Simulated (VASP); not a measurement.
# B (P6/mmm) in VASP: further runs, part 2 of 2

VASP 6.6.1. Earlier steps stand in the parts before.

**3. Relaxation of cell and atoms, PBE**

INCAR

```
PREC     = Accurate       # precision mode
ENCUT    = 600            # plane-wave cutoff, eV
EDIFF    = 1E-7           # SCF threshold, eV
ISMEAR   = 0              # smearing method
SIGMA    = 0.1            # smearing width, eV
LREAL    = F              # projectors in reciprocal space
LASPH    = T              # aspherical terms in the spheres
NELM     = 100            # most SCF steps
ALGO     = Normal         # electronic algorithm
ISIF     = 3              # what is computed and relaxed
LWAVE    = F              # write WAVECAR
LCHARG   = F              # write CHGCAR
GGA      = PE             # functional
IBRION   = 2              # ionic algorithm
NSW      = 90             # ionic steps
EDIFFG   = -0.04          # ionic threshold
```

KPOINTS

```
Automatic mesh
0
Gamma
  9 9 6
```

POSCAR

```
B
1.0
    2.8609784193      0.0000000000      0.0000000000
   -1.4304892096      2.4776799908      0.0000000000
    0.0000000000      0.0000000000      2.8260863329
B
3
Direct
    0.3333333333      0.6666666667      0.5000000000
    0.0000000000      0.0000000000      0.0000000000
    0.6666666667      0.3333333333      0.5000000000
```

Potentials or basis: VASP PAW PBE potentials, release 64 (B).

On the command line:

```
> cat potpaw_PBE.64/B/POTCAR > POTCAR
> mpirun -np 1 vasp_std > vasp.out
```

OUTCAR:

```text
PREC = Accurate
   ENCUT = 600
   EDIFF = 1E-7
   ISMEAR = 0
   LREAL = F
   LASPH = T
   NELM = 100
   ISIF = 3
   GGA = PE
   IBRION = 2
   NSW = 90
   EDIFFG = -0.04

 ion  position               nearest neighbor table
   1  0.333  0.667  0.500-   3 1.65   3 1.65   3 1.65
   2  0.000  0.000  0.000-
   3  0.667  0.333  0.500-   1 1.65   1 1.65   1 1.65

  LATTYP: Found a hexagonal cell.
 ALAT       =     2.8609784193
 C/A-ratio  =     0.9878041420

  Lattice vectors:

 A1 = (   2.8609784193,   0.0000000000,   0.0000000000)
 A2 = (  -1.4304892096,   2.4776799908,   0.0000000000)
 A3 = (   0.0000000000,   0.0000000000,   2.8260863329)

Analysis of symmetry for initial positions (statically):
[... 265 lines left out ...]
 fundamental gap:      0.1396168621
 Fermi energy:         8.2371950738

 k-point     1 :       0.0000    0.0000    0.0000
  band No.  band energies     occupation
      1      -8.7972      2.00000
      2       3.9708      2.00000
      3       7.0450      2.00000
      4       7.0450      2.00000
      5       8.9803      0.00000
      6       8.9803      0.00000
      7      10.4574      0.00000
      8      17.6111      0.00000
[... 243 lines left out ...]
 k-point    24 :       0.3333    0.3333    0.1667
  band No.  band energies     occupation
      1      -2.4129      2.00000
      2      -1.9688      2.00000
      3      -1.9688      2.00000
      4       8.2003      1.39837
      5       8.3399      0.14639
      6       8.3399      0.14639
      7      13.9347      0.00000
      8      16.7490      0.00000

 [... further k-points ...]

------------------------ aborting loop because EDIFF is reached ----------------------------------------

  FORCE on cell =-STRESS in cart. coord.  units (eV):
  Direction    XX          YY          ZZ          XY          YZ          ZX
  --------------------------------------------------------------------------------------
  -------------------------------------------------------------------------------------
  Total       -0.0540034     -0.0540034     -0.0625033     -0.0000000     -0.0000000      0.0000000
  in kB       -4.3163825     -4.3163825     -4.9957591     -0.0000000     -0.0000000      0.0000000
  external PRESSURE =      -4.5428414 kB  Pullay stress =       0.0000000 kB
[... 18 lines left out ...]
  FREE ENERGIE OF THE ION-ELECTRON SYSTEM (eV)
  ---------------------------------------------------
  free  energy   TOTEN  =       -17.0443705420 eV

  energy  without entropy=      -17.0430261928  energy(sigma->0) =      -17.04369837

 reached required accuracy - stopping structural energy minimisation
```

OSZICAR:

```text
N       E                     dE             d eps       ncg     rms          rms(c)
DAV:   1     0.873422933252E+01    0.87342E+01   -0.49185E+03   776   0.110E+03
DAV:   2    -0.178072728333E+02   -0.26542E+02   -0.25759E+02  1088   0.147E+02
DAV:   3    -0.180552720671E+02   -0.24800E+00   -0.24640E+00  1016   0.167E+01
[... 22 lines left out ...]
DAV:   2    -0.170443929220E+02    0.26995E-03   -0.10293E-03   960   0.207E-01    0.291E-02
DAV:   3    -0.170443724966E+02    0.20425E-04   -0.92147E-05   960   0.665E-02    0.125E-02
DAV:   4    -0.170443705354E+02    0.19613E-05   -0.97840E-06  1008   0.239E-02    0.224E-03
DAV:   5    -0.170443705523E+02   -0.16977E-07   -0.10598E-06   912   0.676E-03    0.827E-04
DAV:   6    -0.170443705420E+02    0.10300E-07   -0.10448E-07   408   0.236E-03
   3 F= -.17044371E+02 E0= -.17043698E+02  d E =-.119627E-02
```

Wall time 29 s (1 thread of Intel Xeon Platinum 8259CL at 2.50GHz (Skylake/Cascade Lake), shared host); peak memory 0.13 GiB.

What came out:

```yaml
Free_energy: -17.0444 eV
Relaxed_volume: 6.68 Å³/atom
Relaxed_cell: a = 2.867 Å, b = 2.867 Å, c = 2.816 Å, α = 90.00°, β = 90.00°, γ = 120.00°
Space_group_after_relaxing_to_0.1_Å: P6/mmm (No. 191)
Energy_gained_by_relaxing: 0.4 meV/atom
Ionic_steps: 3
Pressure_after_relaxing: -0.5 GPa
Band_gap_on_the_k_mesh: zero (an odd number of electrons rules out a gap without spin polarisation)
```

The path:
```csv
step,energy change (eV),largest force (eV/Å),pressure (GPa),volume (Å³)
1,0.0000,0.0000,0.18,20.03
2,-0.0004,0.0000,-0.93,20.05
3,-0.0012,0.0000,-0.45,20.05
```

Final structure:
```yaml
crystal:
  lattice:
    - [2.86694, 0.00000, 0.00000]
    - [-1.43347, 2.48284, 0.00000]
    - [0.00000, 0.00000, 2.81607]
  atoms:
    - { symbol: B, position: [0.33333, 0.66667, 0.50000] }
    - { symbol: B, position: [0.00000, 0.00000, 0.00000] }
    - { symbol: B, position: [0.66667, 0.33333, 0.50000] }
```

Levels at points of the mesh, in eV from the Fermi level:
| k point | band 1 | band 2 | band 3 | band 4 | band 5 | band 6 | band 7 | band 8 |
| --- | --- | --- | --- | --- | --- | --- | --- | --- |
| (0.00, 0.00, 0.00) | -17.03 | -4.27 | -1.19 | -1.19 | 0.74 | 0.74 | 2.22 | 9.37 |
| (0.00, 0.00, 0.50) | -13.92 | -12.33 | -0.30 | -0.30 | 3.74 | 3.74 | 6.51 | 6.51 |

Caveat: the k points lie up to 0.37 Å⁻¹ apart in the final cell, too coarse for converged energies and pressures of a metal; an odd number of electrons without spin polarisation forces a metal; a magnetic or distorted state may lie lower.

**4. Single point, PBE**

INCAR

```
PREC = Accurate ; ENCUT = 520
EDIFF = 1E-6 ; ISMEAR = 0
SIGMA = 0.1 ; LREAL = F
LASPH = T ; NELM = 100
ALGO = Normal ; ISIF = 2
LWAVE = F ; LCHARG = F
GGA = PE ; NBANDS = 18
```

KPOINTS

```
regular mesh
0
Gamma
  9 9 4
```

POSCAR

```
B
1.0
    2.8627762625      0.0000000000      0.0000000000
   -1.4313881312      2.4792369687      0.0000000000
    0.0000000000      0.0000000000      5.6513147723
B
6
Direct
    0.3333333333      0.6666666667      0.2500000000
    0.3333333333      0.6666666667      0.7500000000
    0.0000000000      1.0000000000      0.5000000000
    0.0000000000      0.0000000000      0.0000000000
    0.6666666667      0.3333333333      0.2500000000
    0.6666666667      0.3333333333      0.7500000000
```

On the command line:

```
> cat potpaw_PBE.64/B/POTCAR > POTCAR
> mpirun -np 1 vasp_std > vasp.out
```

Wall time 36 s (1 thread of Intel Xeon Platinum 8259CL at 2.50GHz (Skylake/Cascade Lake), shared host); peak memory 0.16 GiB.

The run converged. Its results:

```
Free energy            : -34.1325 eV
Pressure               : -0.2 GPa
Band gap on the k mesh : zero (bands 9 and 10 overlap by 5.40 eV)
```

Stress tensor (GPa, compression positive):
```
-0.35  0.00  0.00
 0.00 -0.35  0.00
 0.00  0.00  0.25
```

Levels at points of the mesh, in eV from the Fermi level:
```tsv
k point	band 6	band 7	band 8	band 9	band 10	band 11	band 12	band 13
(0.00, 0.00, 0.00)	-1.03	-0.16	-0.16	0.91	0.91	2.22	3.86	3.86
(0.00, 0.00, 0.50)	-0.63	-0.63	-0.63	1.90	1.90	1.90	1.90	6.04
```

**5. Overview**

```tsv
task	cell	k mesh	cutoff (eV)	gap on the mesh (eV)	pressure (GPa)
single point	a = 2.865, b = 2.865, c = 2.814 Å, angles 90.0, 90.0, 120.0°, 3 atoms, atomic positions A	9 × 9 × 6	520	none	0.1
relaxation of cell and atoms	relaxed from a = 2.861, b = 2.861, c = 2.826 Å, angles 90.0, 90.0, 120.0°, 3 atoms, atomic positions A	9 × 9 × 6	600	none	-0.5
single point	a = 2.863, b = 2.863, c = 5.651 Å, angles 90.0, 90.0, 120.0°, 6 atoms, atomic positions B	9 × 9 × 4	520	none	-0.2
```

Alike in all rows: level PBE; potentials or basis VASP PAW PBE potentials, release 64 (B); no spin polarisation; smearing gaussian 0.1 eV.

Caveats: some runs use coarse meshes; an odd number of electrons without spin polarisation forces a metal (at least some runs); a magnetic or distorted state may lie lower (at least some runs).

Absolute energies hang on the potentials; compare differences alone.

The gap in the log of VASP goes by the Fermi energy; the results here count the filled bands.